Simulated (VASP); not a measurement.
Rh, 4 atoms in the cell. Symmetry: P6_3/mmc, No. 194, hexagonal system. Conventional cell: a = 2.692 Å, b = 2.692 Å, c = 8.798 Å, α = 90.00°, β = 90.00°, γ = 120.00°. Within 3.5 Å of Rh (site symmetry -3m) lie 12 Rh at 2.69 Å. Rh (site symmetry -6m2) has 12 Rh at 2.69 Å within 3.5 Å. This isn't the form of Rh at room conditions, which is fcc.

```yaml
Program: VASP 6.6.1
Task: relaxation of cell and atoms
Functional: PBEsol
Potentials_or_basis: VASP PAW PBE potentials, release 64 (Rh_pv)
Cutoff: 600 eV
k_mesh: 18 × 18 × 6
Occupations: gaussian, width 0.1 eV
Spin: no spin polarisation
Dipole_correction: no
Further_INCAR_settings: ALGO = Fast; EDIFF = 1e-07; IBRION = 2; EDIFFG = -0.005; NSW = 100; ISIF = 3
```

Potentials or basis: VASP PAW PBE potentials, release 64 (Rh_pv).

Launch:

```bash
$ cat potpaw_PBE.64/Rh_pv/POTCAR > POTCAR
$ mpirun -np 1 vasp_std > vasp.out
```

Hardware: 1 thread of Intel(R) Xeon(R) Platinum 8375C CPU @ 2.90GHz (Ice Lake), on a shared host.

Question: Estimate the wall time of this run.

Answer: Run time: 30 min on 1 thread of Intel(R) Xeon(R) Platinum 8375C CPU @ 2.90GHz (Ice Lake), on a shared host, peak memory 0.39 GiB. Counts: scf iterations 90, k points 148, ion steps 9.
